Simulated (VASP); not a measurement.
## SnO: single point with PBEsol

The system is SnO.

```
CELL_PARAMETERS angstrom
3.30088 0.00000 0.00000
0.00000 5.58257 0.00000
0.00000 0.00000 4.36155
ATOMIC_POSITIONS crystal
Sn 0.00000 0.23191 0.51314
Sn 0.50000 0.76809 0.01314
O 0.00000 0.89125 0.73686
O 0.50000 0.10875 0.23686
```

This cell differs from its parent crystal: ratio of the length along z to the lengths across it x 1.05, volume and fractional coordinates fixed.

- Program: VASP 6.6.1
- Task: single point
- Functional: PBEsol
- Potentials or basis: VASP PAW PBE potentials, release 64 (Sn_d, O)
- Cutoff: 520 eV
- k mesh: 10 × 6 × 8
- Occupations: gaussian, width 0.05 eV
- Spin: no spin polarisation
- Dipole correction: no
- Further INCAR settings: ALGO = Normal; EDIFF = 1e-06; NBANDS = 28

| Property | Result |
| --- | --- |
| Pressure | -2.2 GPa |
| Largest force | 0.273 eV/Å |
| Band gap on the k mesh | 1.26 eV (least direct gap 1.75 eV) |

Forces in eV/Å, atoms in the order of the input:
```
Sn   0.000 -0.214 -0.170
Sn   0.000  0.214 -0.170
O    0.000  0.094  0.170
O    0.000 -0.094  0.170
```

Stress tensor (GPa, compression positive):
```
-2.35  0.00  0.00
 0.00 -1.72  0.00
 0.00  0.00 -2.69
```

Levels at points of the mesh, in eV from the valence-band top:
| k point | band 16 | band 17 | band 18 | band 19 | band 20 | band 21 | band 22 | band 23 | band 24 | band 25 |
| --- | --- | --- | --- | --- | --- | --- | --- | --- | --- | --- |
| (0.00, 0.00, 0.00) | -3.65 | -3.48 | -2.55 | -2.06 | -0.03 | 2.52 | 3.23 | 5.81 | 5.97 | 8.27 |
| (0.50, 0.00, 0.00) | -4.56 | -2.56 | -2.56 | -1.14 | -1.14 | 2.48 | 2.48 | 5.55 | 5.55 | 6.52 |
| (0.00, 0.50, 0.00) | -4.08 | -3.61 | -2.57 | -1.52 | -1.29 | 3.27 | 3.78 | 4.58 | 5.31 | 7.17 |
| (0.50, 0.50, 0.00) | -4.43 | -2.66 | -2.66 | -0.75 | -0.75 | 1.80 | 1.80 | 6.24 | 6.24 | 7.13 |
| (0.00, 0.00, 0.50) | -3.39 | -3.08 | -3.08 | -1.73 | -1.73 | 2.89 | 2.89 | 5.19 | 5.19 | 8.23 |
| (0.50, 0.00, 0.50) | -4.06 | -3.07 | -3.07 | -1.01 | -1.01 | 2.06 | 2.06 | 4.70 | 4.70 | 6.94 |
| (0.00, 0.50, 0.50) | -3.07 | -2.89 | -2.89 | -1.50 | -1.50 | 1.98 | 1.98 | 6.19 | 6.19 | 8.11 |
| (0.50, 0.50, 0.50) | -4.20 | -3.36 | -3.36 | -0.34 | -0.34 | 2.36 | 2.36 | 4.30 | 4.30 | 6.17 |

It took 3 min on 1 thread of AMD EPYC 7R43 64-Core Processor (Zen 3), on a shared host, peak memory 0.3 GiB.

Caveat: the PAW data sets were made with another functional, which shifts forces and pressure a little; spin-orbit coupling is left out, which moves the levels of the heavy elements. A k mesh can miss the band edges.
